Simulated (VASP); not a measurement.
## KCl: single point with LDA

KCl:

```
K Cl
1.0
     0.00000    3.14187    3.14187
     3.14187    0.00000    3.14187
     3.14187    3.14187    0.00000
K Cl
1 1
Direct
  0.00000 0.00000 0.00000
  0.50000 0.50000 0.50000
```

| Item | Value |
| --- | --- |
| Program | VASP 6.6.1 |
| Task | single point |
| Functional | LDA |
| Potentials or basis | VASP PAW LDA potentials, release 64 (K_sv, Cl) |
| Cutoff | 500 eV |
| k mesh | 6 × 6 × 6 |
| Occupations | gaussian, width 0.1 eV |
| Spin | no spin polarisation |
| Dipole correction | no |
| Further INCAR settings | ALGO = Normal; EDIFF = 1e-06; NBANDS = 15 |

```yaml
Pressure: -1.9 GPa
Band_gap_on_the_k_mesh: 4.76 eV
```

Levels at points of the mesh, in eV from the valence-band top:
```
           k point  band 5  band 6  band 7  band 8  band 9  band 10  band 11  band 12
(0.00, 0.00, 0.00)  -10.52    0.00    0.00    0.00    4.76     8.09     8.09     8.09
(0.50, 0.00, 0.00)  -10.27   -1.14   -0.35   -0.35    7.20     8.27    10.29    10.29
(0.50, 0.50, 0.00)  -10.58   -0.70   -0.24   -0.24    6.16     7.99     9.67    10.05
```

It took 8.7 s on 1 thread of Intel(R) Xeon(R) Processor (Emerald Rapids) (shared host), peak memory 0.15 GiB.
